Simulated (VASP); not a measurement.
# Se (P6/mmm) in VASP: a series of runs

The runs below take Se through single point, with PBE.

All numbers are computed with VASP 6.6.1; they aren't measurements. Logs are shortened: lines on timing, memory, paths and dates and some standing lists are left out, and cuts for length are marked.

### Step 1. The cell of the first run

Symmetry: P6/mmm, No. 191, hexagonal system. The conventional cell has a = 3.132 Å, b = 3.132 Å, c = 2.619 Å, α = 90.00°, β = 90.00°, γ = 120.00°. Se (site symmetry 6/mmm) has 8 Se at 2.62 to 3.13 Å within 3.5 Å.

This isn't the form of Se at room conditions, which is trigonal, of chains.

### Step 2. Single point, PBE (22.25 Å³/atom)

Input file INCAR:

```
SYSTEM = Se
  ALGO = Normal
  EDIFF = 1E-6
  ENCUT = 500
  GGA = PE
  GGA_COMPAT = .FALSE.
  ISIF = 2
  ISMEAR = -1
  LASPH = .TRUE.
  LCHARG = .FALSE.
  LREAL = .FALSE.
  LWAVE = .FALSE.
  NBANDS = 9
  NELM = 120
  PREC = Accurate
  SIGMA = 0.1
```

Input file KPOINTS:

```
k-points
0
G
  16 16 15
  0 0 0
```

Input file POSCAR:

```
Se
1.0
    3.1320713996      0.0000000000      0.0000000000
   -1.5660356998      2.7124533985      0.0000000000
    0.0000000000      0.0000000000      2.6193928513
Se
1
Direct
    0.0000000000      0.0000000000      0.0000000000
```

Potentials or basis: VASP PAW PBE potentials, release 64 (Se).

Launch:

```console
$ cat potpaw_PBE.64/Se/POTCAR > POTCAR
$ mpirun -np 1 vasp_std > vasp.out
```

OUTCAR:

```text
SYSTEM = Se
   EDIFF = 1E-6
   ENCUT = 500
   GGA = PE
   ISIF = 2
   ISMEAR = -1
   LASPH = .TRUE.
   LREAL = .FALSE.
   NELM = 120
   PREC = Accurate

 ion  position               nearest neighbor table
   1  0.000  0.000  0.000-

  LATTYP: Found a hexagonal cell.
 ALAT       =     3.1320713996
 C/A-ratio  =     0.8363132627

  Lattice vectors:

 A1 = (   3.1320713996,   0.0000000000,   0.0000000000)
 A2 = (  -1.5660356998,   2.7124533985,   0.0000000000)
 A3 = (   0.0000000000,   0.0000000000,   2.6193928513)

Analysis of symmetry for initial positions (statically):
=====================================================================
 Subroutine PRICEL returns:
 Original cell was already a primitive cell.

 Routine SETGRP: Setting up the symmetry group for a
 hexagonal supercell.

 Subroutine GETGRP returns: Found 24 space group operations
 (whereof 24 operations were pure point group operations)
 out of a pool of 24 trial point group operations.

The static configuration has the point symmetry D_6h.

Analysis of symmetry for dynamics (positions and initial velocities):
=====================================================================
 Subroutine PRICEL returns:
 Original cell was already a primitive cell.

 Routine SETGRP: Setting up the symmetry group for a
 hexagonal supercell.

 Subroutine GETGRP returns: Found 24 space group operations
 (whereof 24 operations were pure point group operations)
 out of a pool of 24 trial point group operations.

The dynamic configuration has the point symmetry D_6h.

 Subroutine INISYM returns: Found 24 space group operations
 (whereof 24 operations are pure point group operations),
 and found     1 'primitive' translations

----------------------------------------------------------------------------------------

                                     Primitive cell

  volume of cell :      22.2533

  direct lattice vectors                    reciprocal lattice vectors
     3.132071400  0.000000000  0.000000000     0.319277524  0.184334964  0.000000000
    -1.566035700  2.712453399  0.000000000     0.000000000  0.368669928  0.000000000
     0.000000000  0.000000000  2.619392851     0.000000000  0.000000000  0.381767859

  length of vectors
     3.132071400  3.132071400  2.619392851     0.368669928  0.368669928  0.381767859

  position of ions in fractional coordinates (direct lattice)
     0.000000000  0.000000000  0.000000000

  ion indices of the primitive-cell ions
   primitive index   ion index
                 1           1

----------------------------------------------------------------------------------------

 KPOINTS: k-points

Automatic generation of k-mesh.
 Grid dimensions read from file:
 generate k-points for:   16   16   15

 Generating k-lattice:

  Cartesian coordinates                     Fractional coordinates (reciprocal lattice)
     0.019954845  0.011520935  0.000000000     0.062500000  0.000000000  0.000000000
     0.000000000  0.023041871  0.000000000     0.000000000  0.062500000  0.000000000
     0.000000000  0.000000000  0.025451191     0.000000000  0.000000000  0.066666667

  Length of vectors
     0.023041871  0.023041871  0.025451191

  Shift w.r.t. Gamma in fractional coordinates (k-lattice)
     0.000000000  0.000000000  0.000000000

 Subroutine IBZKPT returns following result:
 ===========================================

 Found    240 irreducible k-points:

 Following reciprocal coordinates:
            Coordinates               Weight
  0.000000  0.000000  0.000000      1.000000
  0.062500  0.000000  0.000000      6.000000
  0.125000  0.000000  0.000000      6.000000
  0.187500  0.000000  0.000000      6.000000
  0.250000  0.000000  0.000000      6.000000
  0.312500  0.000000  0.000000      6.000000
[... 16 lines left out ...]
  0.187500  0.187500  0.000000      6.000000
  0.250000  0.187500  0.000000     12.000000
 [... further k-points ...]
   k-points           NKPTS =    240   k-points in BZ     NKDIM =    240   number of bands    NBANDS=      9
   number of dos      NEDOS =    301   number of ions     NIONS =      1
   total plane-waves  NPLWV =  11520
   dimension x,y,z NGX =    24 NGY =   24 NGZ =   20
   dimension x,y,z NGXF=    48 NGYF=   48 NGZF=   40
   ions per type =               1
   NGX,Y,Z   is equivalent  to a cutoff of  12.74, 12.74, 12.69 a.u.
   NGXF,Y,Z  is equivalent  to a cutoff of  25.48, 25.48, 25.39 a.u.
 SYSTEM =  Se
   PREC   = accura    normal or accurate (medium, high low for compatibility)
   ISTART =      0    job   : 0-new  1-cont  2-samecut
   ICHARG =      2    charge: 1-file 2-atom 10-const
   ISPIN  =      1    spin polarized calculation?
   LNONCOLLINEAR =      F non collinear calculations
   LSORBIT =      F    spin-orbit coupling
   LASPH  =      T    aspherical Exc in radial PAW
   ENCUT  =  500.0 eV  36.75 Ry    6.06 a.u.   5.71  5.71  4.78*2*pi/ulx,y,z
   NELM   =    120;   NELMIN=  2; NELMDL= -5     # of ELM steps
   EDIFF  = 0.1E-05   stopping-criterion for ELM
   LREAL  =      F    real-space projection
   EDIFFG = 0.1E-04   stopping-criterion for IOM
   NSW    =      0    number of steps for IOM
   IBRION =     -1    ionic relax: 0-MD 1-quasi-New 2-CG
   NFREE  =      0    steps in history (QN), initial steepest desc. (CG)
   ISIF   =      2    stress and relaxation
   ISYM   =      2    0-nonsym 1-usesym 2-fastsym
   POTIM  = 0.5000    time-step for ionic-motion
   TEBEG  =    0.0;   TEEND  =   0.0 temperature during run
   PSTRESS=    0.0 pullay stress
   NELECT =       6.0000    total number of electrons
   NUPDOWN=      -1.0000    fix difference up-down
   EMIN   =  10.00;   EMAX   =-10.00  energy-range for DOS
   EFERMI =   0.00;   METHOD = LEGACY
   ISMEAR =    -1;   SIGMA  =   0.10  broadening in eV -4-tet -1-fermi 0-gaus
   EFERMI_NEDOS =   21; number of points for ismear=-14 and -15
   IALGO  =     38    algorithm
   IMIX   =      4    mixing-type and parameters
     AMIX     =   0.40;   BMIX     =  1.00
     AMIX_MAG =   1.60;   BMIX_MAG =  1.00
  volume/ion in A,a.u.               =      22.25       150.17
  Fermi-wavevector in a.u.,A,eV,Ry     =   1.057614  1.998600 15.218751  1.118547
  Thomas-Fermi vector in A             =   2.192893
   LORBIT       =      0    0 simple, 1 ext, 2 COOP (PROOUT), +10 PAW based schemes
   GGA     = PE    functional components
   LHFCALC =     F    Hartree Fock is set to
   AEXX    =    0.0000 exact exchange contribution
   IVDW    =     0    specifies the selected vdW correction
   LEPSILON=     F    determine dielectric tensor
   LRPA    =     F    only Hartree local field effects (RPA)
 non-spin polarized calculation
  energy-cutoff  :      500.00
  volume of cell :       22.25
 maximum number of plane-waves:       578
 NGX is ok and might be reduce to    24

 number of electron       5.9999999 magnetization

 Free energy of the ion-electron system (eV)
  ---------------------------------------------------
  ext. energy  EPLUGINS =         0.00000000
  ---------------------------------------------------
  free energy    TOTEN  =        -3.11481230 eV

  energy without entropy =       -3.09082886  energy(sigma->0) =       -3.10282058

 E-fermi :   4.5034     XC(G=0): -10.0640

 val. band max:        4.4866146235   @ k =   0.1250   0.1250   0.4000
 cond. band min:       4.5197123875   @ k =   0.2500   0.0000   0.0000
 fundamental gap:      0.0330977640
 Fermi energy:         4.5034352854

 k-point     1 :       0.0000    0.0000    0.0000
  band No.  band energies     occupation
      1     -11.2733      2.00000
      2       5.5807      0.00004
      3       5.5807      0.00004
      4       8.4349      0.00000
      5      11.8197      0.00000
      6      15.0131      0.00000
      7      15.4498      0.00000
      8      15.4498      0.00000
      9      19.0172      0.00000

 k-point     2 :       0.0625    0.0000    0.0000
  band No.  band energies     occupation
      1     -11.2176      2.00000
      2       5.1115      0.00456
      3       5.4847      0.00011
      4       8.4755      0.00000
      5      12.2390      0.00000
      6      14.9670      0.00000
      7      15.1018      0.00000
      8      15.6925      0.00000
      9      19.8272      0.00000

 k-point     3 :       0.1250    0.0000    0.0000
  band No.  band energies     occupation
      1     -11.0535      2.00000
      2       4.0109      1.98559
      3       5.2284      0.00142
      4       8.5935      0.00000
      5      12.8223      0.00000
      6      14.5437      0.00000
      7      15.3645      0.00000
      8      16.3885      0.00000
      9      21.5970      0.00000

 k-point     4 :       0.1875    0.0000    0.0000
  band No.  band energies     occupation
      1     -10.7902      2.00000
      2       2.6899      2.00000
      3       4.8827      0.04408
      4       8.7779      0.00000
      5      12.3835      0.00000
      6      15.1769      0.00000
      7      16.0837      0.00000
      8      17.4649      0.00000
      9      23.7980      0.00000

 k-point     5 :       0.2500    0.0000    0.0000
  band No.  band energies     occupation
      1     -10.4462      2.00000
      2       1.3661      2.00000
      3       4.5197      0.91879
      4       9.0092      0.00000
      5      11.6705      0.00000
      6      15.7680      0.00000
      7      17.4986      0.00000
      8      18.8455      0.00000
      9      23.8002      0.00000

 k-point     6 :       0.3125    0.0000    0.0000
  band No.  band energies     occupation
      1     -10.0540      2.00000
      2       0.1608      2.00000
      3       4.1937      1.91359
      4       9.2580      0.00000
      5      11.0644      0.00000
      6      16.3104      0.00000
      7      19.0652      0.00000
      8      20.4684      0.00000
      9      22.7541      0.00000
[... 169 lines left out ...]
 k-point    21 :       0.3750    0.1250    0.0000
  band No.  band energies     occupation
      1      -9.2832      2.00000
      2      -1.3050      2.00000
      3       2.6132      2.00000
      4       9.7005      0.00000
      5      12.0422      0.00000
      6      17.3974      0.00000
      7      19.9992      0.00000
      8      21.6154      0.00000
      9      23.2347      0.00000

 k-point    22 :       0.4375    0.1250    0.0000
  band No.  band energies     occupation
      1      -9.1769      2.00000
      2      -1.5199      2.00000
      3       2.5364      2.00000
      4       9.7554      0.00000
      5      11.9674      0.00000
      6      17.5832      0.00000
      7      20.4718      0.00000
      8      21.4600      0.00000
      9      23.7054      0.00000

 k-point    23 :       0.1875    0.1875    0.0000
  band No.  band energies     occupation
      1      -9.9648      2.00000
      2       0.4208      2.00000
      3       2.9332      2.00000
      4       9.3153      0.00000
      5      13.7971      0.00000
      6      15.3942      0.00000
      7      16.7047      0.00000
      8      22.2790      0.00000
      9      22.9566      0.00000

 k-point    24 :       0.2500    0.1875    0.0000
  band No.  band energies     occupation
      1      -9.6084      2.00000
      2      -0.2970      2.00000
      3       2.2672      2.00000
      4       9.5258      0.00000
      5      13.8417      0.00000
      6      16.3520      0.00000
      7      17.3489      0.00000
      8      22.3920      0.00000
      9      23.1261      0.00000

 [... further k-points ...]
[... 5 lines left out ...]
  --------------------------------------------------------------------------------------
  -------------------------------------------------------------------------------------
  Total        0.0024073      0.0024073      0.0065125      0.0000000      0.0000000      0.0000000
  in kB        0.1733163      0.1733163      0.4688834      0.0000000      0.0000000      0.0000000
  external PRESSURE =       0.2718387 kB  Pullay stress =       0.0000000 kB

 VOLUME and BASIS-vectors are now :
 -----------------------------------------------------------------------------
  energy-cutoff  :      500.00
  volume of cell :       22.25
      direct lattice vectors                 reciprocal lattice vectors
     3.132071400  0.000000000  0.000000000     0.319277524  0.184334964  0.000000000
    -1.566035700  2.712453399  0.000000000     0.000000000  0.368669928  0.000000000
     0.000000000  0.000000000  2.619392851     0.000000000  0.000000000  0.381767859

 POSITION                                       TOTAL-FORCE (eV/Angst)
 -----------------------------------------------------------------------------------
      0.00000      0.00000      0.00000        -0.000000      0.000000      0.000000
 -----------------------------------------------------------------------------------
    total drift:                               -0.000000      0.000000      0.000000

  FREE ENERGIE OF THE ION-ELECTRON SYSTEM (eV)
  ---------------------------------------------------
  free  energy   TOTEN  =        -3.1148122992 eV

  energy  without entropy=       -3.0908288589  energy(sigma->0) =       -3.10282058
```

It took 22 s on 1 thread of Intel Xeon 8481C, shared host; peak memory 0.16 GiB.

Results:

- Free energy: -3.1148 eV
- Pressure: 0.0 GPa
- Band gap on the k mesh: zero (bands 3 and 4 overlap by 5.77 eV)

### Step 3. Single point, PBE (8.90 Å³/atom)

This run uses another cell than the first one, of 8.90 Å³/atom.

Input file INCAR:

```
SYSTEM = Se
PREC = Accurate ; ENCUT = 500
EDIFF = 1E-6 ; ISMEAR = -1
SIGMA = 0.1 ; LREAL = .False.
LASPH = .True. ; NELM = 120
ALGO = Normal ; ISIF = 2
LWAVE = .False. ; LCHARG = .False.
GGA = PE ; NBANDS = 9
GGA_COMPAT = .False.
```

Input file KPOINTS:

```
regular mesh
0
Gamma
  16 16 15
  0 0 0
```

Input file POSCAR:

```
Se
1.0
    2.2270273108      0.0000000000      0.0000000000
   -1.1135136554      1.9286622260      0.0000000000
    0.0000000000      0.0000000000      2.0723964945
Se
1
Direct
    0.0000000000      0.0000000000      0.0000000000
```

Potentials or basis: VASP PAW PBE potentials, release 64 (Se).

Launch:

```console
$ cat potpaw_PBE.64/Se/POTCAR > POTCAR
$ mpirun -np 1 vasp_std > vasp.out
```

Run time: 9.1 s. Hardware: 1 thread of Intel Xeon 8481C, shared host; peak memory 0.13 GiB.

Results (log left out):

```
Free energy            : 4.6353 eV
Pressure               : 410.7 GPa
Band gap on the k mesh : zero (bands 3 and 4 overlap by 19.91 eV)
```

Stress tensor (GPa, compression positive):
```
410.47   0.00   0.00
  0.00 410.47   0.00
  0.00   0.00 411.25
```

Levels at points of the mesh, in eV from the Fermi level:
```tsv
k point	band 1	band 2	band 3	band 4	band 5	band 6	band 7	band 8
(0.00, 0.00, 0.00)	-28.67	4.48	7.21	7.57	7.57	13.33	13.33	15.32
(0.50, 0.00, 0.00)	-19.19	-17.55	-0.43	4.55	12.27	17.95	18.26	20.16
```

Caveat: the cell stands under pressure.

[end of part 1 of 2]

The gap in the log of VASP goes by the Fermi energy; the results here count the filled bands.